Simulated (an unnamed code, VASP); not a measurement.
**One calculation of Ga4As3P, two programs**

```xyz
8
Lattice="5.6829 0.0000 0.0000 0.0000 5.6829 0.0000 0.0000 0.0000 5.6829" Properties=species:S:1:pos:R:3 pbc="T T T"
Ga    1.3941    4.2888    1.3941
Ga    1.3941    1.3941    4.2888
Ga    4.2888    4.2888    4.2888
Ga    4.2888    1.3941    1.3941
P     0.0000    0.0000    0.0000
As    0.0000    2.8415    2.8415
As    2.8415    2.8415    0.0000
As    2.8415    0.0000    2.8415
```

Alike in both runs: task single point; functional PBE; k mesh 6 × 6 × 6; occupations gaussian, width 0.02 eV; no spin polarisation.

|  | VASP | unnamed code |
| --- | --- | --- |
| version | VASP 6.6.1 | unnamed code |
| potentials or method | VASP PAW PBE potentials, release 64 (Ga_d, P, As) | scalar-relativistic, plane waves, PAW |
| plane-wave cutoff (eV) | 520 | 420 |
| valence electrons in the cell | 72 | 102 |

|  | VASP | unnamed code | unnamed code less VASP |
| --- | --- | --- | --- |
| gap on the k mesh at the Fermi level (eV) | 0.49 | 0.49 | -0.001 |
| least direct gap on the mesh (eV) | 0.49 | 0.49 | -0.001 |
| pressure (GPa) | 0.2 | 0.0 | -0.14 |

VASP's potentials hold 72 valence electrons a cell and the unnamed code's 102, so a difference there can come from the potentials and not from the codes.

Cost of the runs:

|  | VASP | unnamed code |
| --- | --- | --- |
| wall time | not given | 93 s |
| run on | 1 core | 1 thread |
| processor | Intel Xeon 8259CL | AMD EPYC 9R45 (Zen 5) |
| launch command | `mpirun -np 1 vasp_std > vasp.out` | `dft run input.yaml --threads 1 --pin off --max-ram 2560MiB --backend cpu --events-out ev --progress --plain --runs-dir out` |

Each time is that of a single run on a shared host, so it is rough. A time includes anything else that the run computed. The unnamed code was a development build. These times show the scale of the cost.
